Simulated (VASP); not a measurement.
# Al3Si2F (P4/mmm) in VASP: relaxation of cell and atoms with PBE

Aim: the relaxation of cell and atoms of Al3Si2F with PBE.

All numbers are computed with VASP 6.6.1; they aren't measurements. Logs are shortened: lines on timing, memory, paths and dates and some standing lists are left out, and cuts for length are marked.

## (1) The cell of the first run

It takes space group P4/mmm (No. 123, tetragonal). The conventional cell has a = 4.777 Å, b = 4.777 Å, c = 4.348 Å, α = 90.00°, β = 90.00°, γ = 90.00°. Al (site symmetry mmm) has 2 Si at 2.17 Å and 2 Al at 2.39 Å within 2.9 Å. Al (site symmetry 4/mmm) has 2 F at 2.17 Å and 4 Al at 2.39 Å within 2.9 Å. Si (site symmetry mmm) has 2 Al at 2.17 Å and 2 F at 2.39 Å within 2.9 Å. Within 2.9 Å of F (site symmetry 4/mmm) lie 2 Al at 2.17 Å and 4 Si at 2.39 Å.

The cell was generated, and may not be a known phase.

## (2) Relaxation of cell and atoms, PBE

Contents of INCAR:

```
SYSTEM = Al3Si2F
ALGO = Normal
EDIFF = 1E-7
EDIFFG = -0.08
ENCUT = 600
GGA = PE
GGA_COMPAT = .FALSE.
IBRION = 2
ISIF = 3
ISMEAR = 0
LASPH = .TRUE.
LCHARG = .FALSE.
LREAL = .FALSE.
LWAVE = .FALSE.
NELM = 120
NELMIN = 4
NSW = 36
PREC = Accurate
SIGMA = 0.15
```

Contents of KPOINTS:

```
k-points
0
G
  3 3 3
  0 0 0
```

Contents of POSCAR:

```
Al3Si2F
1.0
    4.7766836400      0.0000000000      0.0000000000
    0.0000000000      4.7766836400      0.0000000000
    0.0000000000      0.0000000000      4.3479208500
Al Si F
3 2 1
Direct
    0.0000000000      0.5000000000      0.5000000000
    0.5000000000      0.0000000000      0.5000000000
    0.5000000000      0.5000000000      0.5000000000
    0.0000000000      0.5000000000      0.0000000000
    0.5000000000      0.0000000000      0.0000000000
    0.5000000000      0.5000000000      0.0000000000
```

Potentials or basis: VASP PAW PBE potentials, release 64 (Al, Si, F).

Run with:

```console
cat potpaw_PBE.64/Al/POTCAR potpaw_PBE.64/Si/POTCAR potpaw_PBE.64/F/POTCAR > POTCAR
mpirun -np 1 vasp_std > vasp.out
```

OUTCAR:

```text
SYSTEM = Al3Si2F
   EDIFF = 1E-7
   EDIFFG = -0.08
   ENCUT = 600
   GGA = PE
   IBRION = 2
   ISIF = 3
   ISMEAR = 0
   LASPH = .TRUE.
   LREAL = .FALSE.
   NELM = 120
   NELMIN = 4
   NSW = 36
   PREC = Accurate

 ion  position               nearest neighbor table
   1  0.000  0.500  0.500-   4 2.17   4 2.17   3 2.39   3 2.39
   2  0.500  0.000  0.500-   5 2.17   5 2.17   3 2.39   3 2.39
   3  0.500  0.500  0.500-   6 2.17   6 2.17   1 2.39   2 2.39   2 2.39   1 2.39   5 3.23   5 3.23
                             4 3.23   5 3.23   5 3.23   4 3.23   4 3.23   4 3.23
   4  0.000  0.500  0.000-   1 2.17   1 2.17   6 2.39   6 2.39   3 3.23   3 3.23   3 3.23   3 3.23

   5  0.500  0.000  0.000-   2 2.17   2 2.17   6 2.39   6 2.39   3 3.23   3 3.23   3 3.23   3 3.23

   6  0.500  0.500  0.000-   3 2.17   3 2.17   5 2.39   4 2.39   5 2.39   4 2.39

  LATTYP: Found a simple tetragonal cell.
 ALAT       =     4.7766836400
 C/A-ratio  =     0.9102383950

  Lattice vectors:

 A1 = (   4.7766836400,   0.0000000000,   0.0000000000)
 A2 = (   0.0000000000,   4.7766836400,   0.0000000000)
 A3 = (   0.0000000000,   0.0000000000,   4.3479208500)

Analysis of symmetry for initial positions (statically):
=====================================================================
 Subroutine PRICEL returns:
 Original cell was already a primitive cell.

 Routine SETGRP: Setting up the symmetry group for a
 simple tetragonal supercell.

 Subroutine GETGRP returns: Found 16 space group operations
 (whereof 16 operations were pure point group operations)
 out of a pool of 16 trial point group operations.

The static configuration has the point symmetry D_4h.

Analysis of symmetry for dynamics (positions and initial velocities):
=====================================================================
 Subroutine PRICEL returns:
 Original cell was already a primitive cell.

 Routine SETGRP: Setting up the symmetry group for a
 simple tetragonal supercell.

 Subroutine GETGRP returns: Found 16 space group operations
 (whereof 16 operations were pure point group operations)
 out of a pool of 16 trial point group operations.

The dynamic configuration has the point symmetry D_4h.

 Subroutine INISYM returns: Found 16 space group operations
 (whereof 16 operations are pure point group operations),
 and found     1 'primitive' translations

----------------------------------------------------------------------------------------

                                     Primitive cell

  volume of cell :      99.2052

  direct lattice vectors                    reciprocal lattice vectors
     4.776683640  0.000000000  0.000000000     0.209350268  0.000000000  0.000000000
     0.000000000  4.776683640  0.000000000     0.000000000  0.209350268  0.000000000
     0.000000000  0.000000000  4.347920850     0.000000000  0.000000000  0.229994987

  length of vectors
     4.776683640  4.776683640  4.347920850     0.209350268  0.209350268  0.229994987

  position of ions in fractional coordinates (direct lattice)
     0.000000000  0.500000000  0.500000000
     0.500000000  0.000000000  0.500000000
     0.500000000  0.500000000  0.500000000
     0.000000000  0.500000000  0.000000000
     0.500000000  0.000000000  0.000000000
     0.500000000  0.500000000  0.000000000

  ion indices of the primitive-cell ions
   primitive index   ion index
                 1           1
                 2           2
                 3           3
                 4           4
                 5           5
                 6           6

----------------------------------------------------------------------------------------

 KPOINTS: k-points

Automatic generation of k-mesh.
 Grid dimensions read from file:
 generate k-points for:    3    3    3

 Generating k-lattice:

  Cartesian coordinates                     Fractional coordinates (reciprocal lattice)
     0.069783423  0.000000000  0.000000000     0.333333333  0.000000000  0.000000000
     0.000000000  0.069783423  0.000000000     0.000000000  0.333333333  0.000000000
     0.000000000  0.000000000  0.076664996     0.000000000  0.000000000  0.333333333

  Length of vectors
     0.069783423  0.069783423  0.076664996

  Shift w.r.t. Gamma in fractional coordinates (k-lattice)
     0.000000000  0.000000000  0.000000000

 Subroutine IBZKPT returns following result:
 ===========================================

 Found      6 irreducible k-points:

 Following reciprocal coordinates:
            Coordinates               Weight
  0.000000  0.000000  0.000000      1.000000
  0.333333  0.000000  0.000000      4.000000
  0.333333  0.333333  0.000000      4.000000
  0.000000  0.000000  0.333333      2.000000
  0.333333  0.000000  0.333333      8.000000
  0.333333  0.333333  0.333333      8.000000
   k-points           NKPTS =      6   k-points in BZ     NKDIM =      6   number of bands    NBANDS=     16
   number of dos      NEDOS =    301   number of ions     NIONS =      6
   total plane-waves  NPLWV =  57600
   dimension x,y,z NGX =    40 NGY =   40 NGZ =   36
   dimension x,y,z NGXF=    80 NGYF=   80 NGZF=   72
   ions per type =               3   2   1
   NGX,Y,Z   is equivalent  to a cutoff of  13.92, 13.92, 13.76 a.u.
   NGXF,Y,Z  is equivalent  to a cutoff of  27.84, 27.84, 27.53 a.u.
 SYSTEM =  Al3Si2F
   PREC   = accura    normal or accurate (medium, high low for compatibility)
   ISTART =      0    job   : 0-new  1-cont  2-samecut
   ICHARG =      2    charge: 1-file 2-atom 10-const
   ISPIN  =      1    spin polarized calculation?
   LNONCOLLINEAR =      F non collinear calculations
   LSORBIT =      F    spin-orbit coupling
   LASPH  =      T    aspherical Exc in radial PAW
   ENCUT  =  600.0 eV  44.10 Ry    6.64 a.u.   9.54  9.54  8.68*2*pi/ulx,y,z
   NELM   =    120;   NELMIN=  4; NELMDL= -5     # of ELM steps
   EDIFF  = 0.1E-06   stopping-criterion for ELM
   LREAL  =      F    real-space projection
   EDIFFG = -.8E-01   stopping-criterion for IOM
   NSW    =     36    number of steps for IOM
   IBRION =      2    ionic relax: 0-MD 1-quasi-New 2-CG
   NFREE  =      1    steps in history (QN), initial steepest desc. (CG)
   ISIF   =      3    stress and relaxation
   ISYM   =      2    0-nonsym 1-usesym 2-fastsym
   POTIM  = 0.5000    time-step for ionic-motion
   TEBEG  =    0.0;   TEEND  =   0.0 temperature during run
   PSTRESS=    0.0 pullay stress
   NELECT =      24.0000    total number of electrons
   NUPDOWN=      -1.0000    fix difference up-down
   EMIN   =  10.00;   EMAX   =-10.00  energy-range for DOS
   EFERMI =   0.00;   METHOD = LEGACY
   ISMEAR =     0;   SIGMA  =   0.15  broadening in eV -4-tet -1-fermi 0-gaus
   EFERMI_NEDOS =   21; number of points for ismear=-14 and -15
   IALGO  =     38    algorithm
   IMIX   =      4    mixing-type and parameters
     AMIX     =   0.40;   BMIX     =  1.00
     AMIX_MAG =   1.60;   BMIX_MAG =  1.00
  volume/ion in A,a.u.               =      16.53       111.58
  Fermi-wavevector in a.u.,A,eV,Ry     =   1.020079  1.927669 14.157688  1.040561
  Thomas-Fermi vector in A             =   2.153628
   LORBIT       =      0    0 simple, 1 ext, 2 COOP (PROOUT), +10 PAW based schemes
   GGA     = PE    functional components
   LHFCALC =     F    Hartree Fock is set to
   AEXX    =    0.0000 exact exchange contribution
   IVDW    =     0    specifies the selected vdW correction
   LEPSILON=     F    determine dielectric tensor
   LRPA    =     F    only Hartree local field effects (RPA)
 conjugate gradient relaxation of ions
 non-spin polarized calculation
 Gauss-broadening in eV      SIGMA  =   0.15
  energy-cutoff  :      600.00
  volume of cell :       99.21
 maximum number of plane-waves:      3346
 NGX is ok and might be reduce to    40

--------------------------------------- Ionic step        1  -------------------------------------------

 number of electron      23.9999993 magnetization

 Free energy of the ion-electron system (eV)
  ---------------------------------------------------
  ext. energy  EPLUGINS =         0.00000000
  ---------------------------------------------------
  free energy    TOTEN  =       -20.57140015 eV

  energy without entropy =      -20.53460060  energy(sigma->0) =      -20.55300038

------------------------ aborting loop because EDIFF is reached ----------------------------------------

  FORCE on cell =-STRESS in cart. coord.  units (eV):
  Direction    XX          YY          ZZ          XY          YZ          ZX
  --------------------------------------------------------------------------------------
  -------------------------------------------------------------------------------------
  Total        7.2585212      7.2585212     27.8888346      0.0000000      0.0000000     -0.0000000
  in kB      117.2260543    117.2260543    450.4082753      0.0000000      0.0000000     -0.0000000
  external PRESSURE =     228.2867946 kB  Pullay stress =       0.0000000 kB
[... 25 lines left out ...]
  energy  without entropy=      -20.5346006010  energy(sigma->0) =      -20.55300038

--------------------------------------- Ionic step        2  -------------------------------------------

 number of electron      23.9999995 magnetization

 E-fermi :   3.8120     XC(G=0):  -8.6905

 val. band max:        3.7655762168   @ k =   0.3333   0.0000   0.3333
 cond. band min:       3.8289395202   @ k =   0.3333   0.0000   0.0000
 fundamental gap:      0.0633633034
 Fermi energy:         3.8119551939

 k-point     1 :       0.0000    0.0000    0.0000
  band No.  band energies     occupation
      1     -19.9568      2.00000
      2      -5.2686      2.00000
      3      -2.7829      2.00000
      4      -2.3528      2.00000
      5      -2.3528      2.00000
      6      -2.1893      2.00000
[... 8 lines left out ...]
     15       4.4948      0.00000
     16       6.9396      0.00000
[... 250 lines left out ...]
  energy  without entropy=      -22.2480336878  energy(sigma->0) =      -22.26724051

--------------------------------------- Ionic step        6  -------------------------------------------

 number of electron      24.0000004 magnetization

 Free energy of the ion-electron system (eV)
  ---------------------------------------------------
  ext. energy  EPLUGINS =         0.00000000
  ---------------------------------------------------
  free energy    TOTEN  =       -22.29091236 eV

  energy without entropy =      -22.24597486  energy(sigma->0) =      -22.26844361

 E-fermi :   4.5291     XC(G=0):  -9.0246

 val. band max:        4.4890269303   @ k =   0.3333   0.3333   0.3333
 cond. band min:       4.5950301541   @ k =   0.3333   0.0000   0.0000
 fundamental gap:      0.1060032238
 Fermi energy:         4.5290938440

 k-point     1 :       0.0000    0.0000    0.0000
  band No.  band energies     occupation
      1     -19.7160      2.00000
      2      -5.0676      2.00000
      3      -2.6524      2.00000
      4      -2.1744      2.00000
      5      -2.1031      2.00000
      6      -2.1031      2.00000
[... 8 lines left out ...]
     15       5.3673      0.00000
     16       7.8072      0.00000
[... 126 lines left out ...]
  FREE ENERGIE OF THE ION-ELECTRON SYSTEM (eV)
  ---------------------------------------------------
  free  energy   TOTEN  =       -22.2909123596 eV

  energy  without entropy=      -22.2459748604  energy(sigma->0) =      -22.26844361

 reached required accuracy - stopping structural energy minimisation
```

It took 88 s on 1 thread of Intel Xeon (Emerald Rapids), shared host; peak memory 0.23 GiB.

What came out:

| Property | Result |
| --- | --- |
| Free energy | -22.2909 eV |
| Relaxed volume | 20.53 Å³/atom |
| Relaxed cell | a = 5.036 Å, b = 5.036 Å, c = 4.855 Å, α = 90.00°, β = 90.00°, γ = 90.00° |
| Space group after relaxing (to 0.1 Å) | P4/mmm (No. 123) |
| Energy gained by relaxing | 286.6 meV/atom |
| Ionic steps | 6 |
| Pressure after relaxing | 0.1 GPa |
| Band gap on the k mesh | zero (bands 12 and 13 overlap by 0.92 eV) |

Step by step:
| step | energy change (eV) | largest force (eV/Å) | pressure (GPa) | volume (Å³) |
| --- | --- | --- | --- | --- |
| 1 | 0.0000 | 0.0000 | 22.83 | 99.21 |
| 2 | -1.2342 | 0.0000 | -4.60 | 136.04 |
| 3 | -1.6874 | 0.0000 | 0.89 | 119.57 |
| 4 | -1.6873 | 0.0000 | 1.15 | 119.15 |
| 5 | -1.7150 | 0.0000 | 0.44 | 121.44 |
| 6 | -1.7195 | 0.0000 | 0.07 | 123.15 |

Final structure:
```cif
data_structure
_symmetry_space_group_name_H-M 'P 1'
_symmetry_Int_Tables_number 1
_cell_length_a 5.0364
_cell_length_b 5.0364
_cell_length_c 4.8552
_cell_angle_alpha 90.000
_cell_angle_beta 90.000
_cell_angle_gamma 90.000
_cell_volume 123.15
loop_
_atom_site_label
_atom_site_type_symbol
_atom_site_fract_x
_atom_site_fract_y
_atom_site_fract_z
_atom_site_occupancy
Al1 Al 0.00000 0.50000 0.50000 1
Al2 Al 0.50000 0.00000 0.50000 1
Al3 Al 0.50000 0.50000 0.50000 1
Si1 Si 0.00000 0.50000 0.00000 1
Si2 Si 0.50000 0.00000 0.00000 1
F1 F 0.50000 0.50000 0.00000 1
```

Levels at points of the mesh, in eV from the Fermi level:
```csv
k point,band 10,band 11,band 12,band 13,band 14,band 15
"(0.00, 0.00, 0.00)",-2.38,-1.85,0.34,0.70,0.70,0.84
```

Caveat: the k points lie up to 0.43 Å⁻¹ apart in the final cell, too coarse for converged energies and pressures of a metal; the volume moved by over 15 % at a fixed basis, so the end points are rough.

The gap in the log of VASP goes by the Fermi energy; the results here count the filled bands.